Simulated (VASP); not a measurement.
Set up this calculation in VASP 6.6.1, as the native input.

| Quantity | Value |
| --- | --- |
| Task | single point |
| Functional | PBEsol |
| Potentials or basis | VASP PAW PBE potentials, release 64 (La, F) |
| Cutoff | 520 eV |
| k mesh | 10 × 10 × 6 |
| Occupations | gaussian, width 0.05 eV |
| Spin | no spin polarisation |
| Dipole correction | no |
| Further INCAR settings | ALGO = Normal; EDIFF = 1e-06; NBANDS = 20 |

The structure of LaF2 lies in POSCAR:

```
LaF2
1.0
    3.5772404445      0.0000000000      0.0000000000
   -1.7886202223      3.0979811004      0.0000000000
    0.0000000000      0.0000000000      5.1473411983
La F
1 2
Direct
    0.0000000000      0.0000000000      0.0000000000
    0.3556969405      0.6666666667      0.2619082866
    0.6666666667      0.3333333333      0.7380917134
```

This cell differs from its parent crystal: atom 2 (F) moved 0.08 Å along x.

These files were run (other wordings do the same):

INCAR

```
PREC = Accurate
ENCUT = 520
EDIFF = 1E-6
ISMEAR = 0
SIGMA = 0.05
LREAL = False
LASPH = True
NELM = 100
ALGO = Normal
ISIF = 2
LWAVE = False
LCHARG = False
GGA = PS
NBANDS = 20
```

KPOINTS

```
regular mesh
0
Gamma
  10 10 6
```

Potentials or basis: VASP PAW PBE potentials, release 64 (La, F).

The run is started by

```bash
$ cat potpaw_PBE.64/La/POTCAR potpaw_PBE.64/F/POTCAR > POTCAR
$ mpirun -np 1 vasp_std > vasp.out
```

It gave:

```json
{
  "Pressure": "-0.1 GPa",
  "Largest force": "0.211 eV/Å"
}
```

Caveat: the cell differs from its parent crystal (atom 2 (F) moved 0.08 Å along x); the PAW data sets were made with another functional, which shifts forces and pressure a little; an odd number of electrons without spin polarisation forces a metal; a magnetic or distorted state may lie lower.

Wall time 8.4 min on 1 thread of Oxide Virtual Turin-like Processor, with other jobs on the host, peak memory 0.44 GiB.
